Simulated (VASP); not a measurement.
Write the native input for VASP 6.6.1 that does the following.

```
Task                   : single point
Functional             : PBE
Potentials or basis    : VASP PAW PBE potentials, release 64 (Ga_d, Sb)
Cutoff                 : 520 eV
k mesh                 : 14 × 14 × 14
Occupations            : gaussian, width 0.15 eV
Spin                   : no spin polarisation
Dipole correction      : no
Further INCAR settings : ALGO = Normal; EDIFF = 1e-06; NBANDS = 16
```

The structure of GaSb lies in POSCAR:

```
GaSb
1.0
    0.0000000000      2.9978200000      3.0590000000
    3.0590000000      0.0000000000      3.0590000000
    3.0590000000      2.9978200000      0.0000000000
Ga Sb
1 1
Direct
    0.0000000000      0.0000000000      0.0000000000
    0.7500000000      0.7500000000      0.7500000000
```

This cell differs from its parent crystal: strain -0.0200 x Voigt [0, 1, 0, 0, 0, 0].

The input as run:

INCAR

```
SYSTEM = GaSb
PREC = Accurate
ENCUT = 520
EDIFF = 1E-6
ISMEAR = 0
SIGMA = 0.15
LREAL = .False.
LASPH = .True.
NELM = 100
ALGO = Normal
ISIF = 2
LWAVE = .False.
LCHARG = .False.
GGA = PE
NBANDS = 16
```

KPOINTS

```
regular mesh
0
Gamma
  14 14 14
  0 0 0
```

Potentials or basis: VASP PAW PBE potentials, release 64 (Ga_d, Sb).

Launch:

```sh
$ cat potpaw_PBE.64/Ga_d/POTCAR potpaw_PBE.64/Sb/POTCAR > POTCAR
$ mpirun -np 1 vasp_std > vasp.out
```

Results of the run:

The pressure is 3.6 GPa and the band gap on the k mesh is 0.10 eV.

Caveat: the cell differs from its parent crystal (strain -0.0200 x Voigt [0, 1, 0, 0, 0, 0]); the cell stands under pressure; semilocal functionals underestimate gaps, and a narrow one can read as zero; spin-orbit coupling is left out, which moves the levels of the heavy elements.

It took 83 s on 1 thread of Intel(R) Xeon(R) Platinum 8488C (Sapphire Rapids) (shared host), peak memory 0.35 GiB.
